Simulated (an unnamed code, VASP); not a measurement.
**Two plane-wave programs on CoSi2**

INCAR

```
SYSTEM = CoSi2
  ALGO = Normal
  EDIFF = 1E-6
  ENCUT = 520
  GGA = PE
  ISIF = 2
  ISMEAR = 0
  LASPH = .TRUE.
  LCHARG = .FALSE.
  LREAL = .FALSE.
  LWAVE = .FALSE.
  NBANDS = 16
  NELM = 100
  PREC = Accurate
  SIGMA = 0.15
```

Contents of KPOINTS:

```
k-points
0
G
  16 16 16
  0 0 0
```

File POSCAR:

```
CoSi2
1.0
    0.0000000000      2.6129405832      2.8139360127
    2.6129405832      0.0000000000      2.8139360127
    2.6129405832      2.6129405832      0.0000000000
Co Si
1 2
Direct
    0.0000000000      0.0000000000      0.0000000000
    0.2500000000      0.2500000000      0.2500000000
    0.7500000000      0.7500000000      0.7500000000
```

Input for the unnamed code:

```yaml
crystal:
  lattice:
    - [0.0, 2.6129405832, 2.8139360127]
    - [2.6129405832, 0.0, 2.8139360127]
    - [2.6129405832, 2.6129405832, 0.0]
  atoms:
    - { symbol: Co, position: [0.0, 0.0, 0.0] }
    - { symbol: Si, position: [0.25, 0.25, 0.25] }
    - { symbol: Si, position: [0.75, 0.75, 0.75] }
basis:
  ecutwfc: 420
kpoints:
  mp_grid: { grid: [16, 16, 16] }
hamiltonian:
  xc: pbe
scf:
  occupations: { method: gaussian, width: 0.15 }
output:
  forces: true
  stress: true
  eigenvalues: true
  write_density: true
  write_potential: true
  elf: true
  volumetric_format: npy
```

Change from the starting cell: strain -0.025 along x and y, +0.050 along z, atoms carried along.

Alike in both runs: task single point; functional PBE; k mesh 16 × 16 × 16; occupations gaussian, width 0.15 eV; no spin polarisation.

|  | VASP | unnamed code |
| --- | --- | --- |
| version | VASP 6.6.1 | unnamed code |
| potentials or method | VASP PAW PBE potentials, release 64 (Co, Si) | scalar-relativistic, plane waves, PAW |
| plane-wave cutoff (eV) | 520 | 420 |
| valence electrons in the cell | 17 | 25 |

The unnamed code gave:

* gap on the k mesh at the Fermi level (eV): none
* pressure (GPa): 0.6
* traceless stress, the component that is largest in VASP (GPa): -3.92

Task: Which values does VASP return?

Result: gap on the k mesh at the Fermi level (eV): none; pressure (GPa): 0.4; traceless stress, the component that is largest in VASP (GPa): -3.89.

A gap of «none» marks a metal or a gap that the smearing closes. With one functional, cell and mesh, what is left measures potentials, basis and numerics. VASP's potentials hold 17 valence electrons a cell and the unnamed code's 25, so a difference there can come from the potentials and not from the codes.

Run times:

|  | unnamed code | VASP |
| --- | --- | --- |
| wall time | 21 s | not given |
| run on | 2 threads | 1 core |
| processor | Intel Xeon at 2.5 GHz (Skylake/Cascade Lake) | Intel Xeon 6975P-C (Granite Rapids) |
| launch command | `dft run input.yaml --threads 2 --pin off --max-ram 5120MiB --backend cpu --events-out ev --progress --plain --runs-dir out` | `mpirun -np 1 vasp_std > vasp.out` |

Each time is that of a single run on a shared host, so it is rough. A time includes anything else that the run computed. The unnamed code was a development build.
